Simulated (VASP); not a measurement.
Input of a VASP 6.6.1 run:

The input INCAR:

```
SYSTEM = Ga24BN24Cl3
ALGO = Normal
EDIFF = 1E-6
ENCUT = 520
GGA = CA
GGA_COMPAT = .FALSE.
ISIF = 2
ISMEAR = 0
LASPH = .TRUE.
LCHARG = .FALSE.
LREAL = Auto
LWAVE = .FALSE.
NBANDS = 260
NELM = 120
NELMDL = -8
PREC = Accurate
SIGMA = 0.03
```

KPOINTS

```
k-points
0
G
  1 1 1
  0 0 0
```

File POSCAR:

```
Ga24BN24Cl3
1.0
    9.5670000000      0.0000000000      0.0000000000
    0.0000000000     10.3700000000      0.0000000000
    0.0000000000      0.0000000000     19.1823400000
Ga N B Cl
24 24 1 3
Direct
    0.1666670000      0.0000000000      0.1303280000
    0.0000000000      0.2500000000      0.1783190000
    0.0033616900      0.0042080700      0.2804478800
    0.1678504200      0.2673051500      0.3112823100
    0.1666670000      0.5000000000      0.1303280000
    0.0000000000      0.7500000000      0.1783190000
    0.0002480300      0.5028649000      0.2819929400
    0.1679614300      0.7665180100      0.3123130600
    0.5000000000      0.0000000000      0.1303280000
    0.3333330000      0.2500000000      0.1783190000
    0.3312840400      0.0051237400      0.2782200100
    0.4973648000      0.2653040200      0.3172408900
    0.5000000000      0.5000000000      0.1303280000
    0.3333330000      0.7500000000      0.1783190000
    0.3336300800      0.5036286200      0.2808865900
    0.4958740400      0.7553794100      0.3229110900
    0.8333330000      0.0000000000      0.1303280000
    0.6666670000      0.2500000000      0.1783190000
    0.6729840200      0.0056661700      0.2774143000
    0.8326713600      0.2675324000      0.3120374300
    0.8333330000      0.5000000000      0.1303280000
    0.6666670000      0.7500000000      0.1783190000
    0.6654668600      0.5029766400      0.2821786900
    0.8328311300      0.7656814800      0.3113673500
    0.1666670000      0.1885000000      0.1303280000
    0.0000000000      0.4385000000      0.1783190000
    0.0000527200      0.1897198100      0.2810082000
    0.1674842400      0.4420775500      0.3220447300
    0.1666670000      0.6885000000      0.1303280000
    0.0000000000      0.9385000000      0.1783190000
    0.0006137000      0.6886280300      0.2813345200
    0.1692758900      0.9420558100      0.3211004700
    0.5000000000      0.1885000000      0.1303280000
    0.3333330000      0.4385000000      0.1783190000
    0.3339979300      0.1898129100      0.2779026800
    0.4989236900      0.4421080100      0.3228921800
    0.5000000000      0.6885000000      0.1303280000
    0.3333330000      0.9385000000      0.1783190000
    0.3340329800      0.6906670200      0.2784623000
    0.5042913900      0.9444947400      0.3259205800
    0.8333330000      0.1885000000      0.1303280000
    0.6666670000      0.4385000000      0.1783190000
    0.6646231600      0.1900001900      0.2815617200
    0.8330034400      0.4424370600      0.3222687500
    0.8333330000      0.6885000000      0.1303280000
    0.6666670000      0.9385000000      0.1783190000
    0.6628512200      0.6903918400      0.2828727400
    0.8362430600      0.9407877000      0.3171175200
    0.5081811400      0.9678857200      0.4021637700
    0.4093888200      0.7904343100      0.4383155200
    0.6702530700      0.9593104700      0.4511445400
    0.4094238800      1.1124585900      0.4340096100
```

Potentials or basis: VASP PAW LDA potentials, release 64 (Ga_d, N, B, Cl).

The run is started by

```console
$ cat potpaw_LDA.64/Ga_d/POTCAR potpaw_LDA.64/N/POTCAR potpaw_LDA.64/B/POTCAR potpaw_LDA.64/Cl/POTCAR > POTCAR
$ mpirun -np 1 vasp_gam > vasp.out
```

Problem. Estimate the band gap on the k mesh.

Solution. 0.81 eV.

Problem. Predict the largest force.

Solution. 2.830 eV/Å.

Forces on the atoms (eV/Å):
```
Ga  -0.163  1.849  2.081
Ga   0.042 -0.786 -1.590
Ga  -0.021 -0.010  0.040
Ga   0.005  0.139 -0.287
Ga   0.019  1.769  2.201
Ga   0.074 -0.886 -1.535
Ga  -0.001  0.000  0.058
Ga   0.027  0.130 -0.284
Ga  -0.036  1.912  1.990
Ga   0.070 -0.719 -1.615
Ga  -0.028  0.013  0.075
Ga  -0.029  0.078 -0.223
Ga  -0.013  1.768  2.194
Ga   0.091 -1.014 -1.511
Ga   0.001 -0.006  0.057
Ga  -0.080  0.121 -0.102
Ga   0.201  1.820  2.157
Ga  -0.150 -0.692 -1.482
Ga   0.019 -0.010  0.073
Ga   0.001  0.149 -0.303
Ga  -0.005  1.693  2.261
Ga  -0.219 -1.014 -1.375
Ga   0.001 -0.005  0.068
Ga  -0.006  0.141 -0.298
N   -0.030 -0.732  0.968
N   -0.026 -0.279 -0.923
N    0.004  0.055 -0.040
N   -0.008 -0.202 -0.498
N   -0.063 -0.601  0.989
N    0.065 -0.290 -1.055
N   -0.007  0.062 -0.030
N    0.008 -0.188 -0.463
N    0.071 -0.784  0.952
N    0.006 -0.266 -0.984
N   -0.024  0.052 -0.002
N    0.002 -0.179 -0.472
N    0.080 -0.573  0.977
N    0.259 -0.302 -0.644
N   -0.025  0.034  0.016
N    0.000 -0.066 -0.034
N   -0.052 -0.732  1.039
N    0.009 -0.251 -0.885
N    0.039  0.045 -0.033
N    0.004 -0.205 -0.491
N   -0.036 -0.545  1.098
N   -0.195 -0.299 -0.723
N    0.042  0.013 -0.006
N   -0.030 -0.179 -0.374
B    0.059  0.031  0.042
Cl   0.224  0.208 -0.420
Cl  -0.413 -0.001 -0.345
Cl   0.235 -0.265 -0.313
```

Caveat: the k points lie up to 0.66 Å⁻¹ apart; there is no dipole correction, which matters where the two faces differ.

Cost: the LDA single point behind this (52 atoms in its input) took 31 min of wall time on one MPI rank of Intel Xeon 8259CL. The host was shared, so the time is rough.
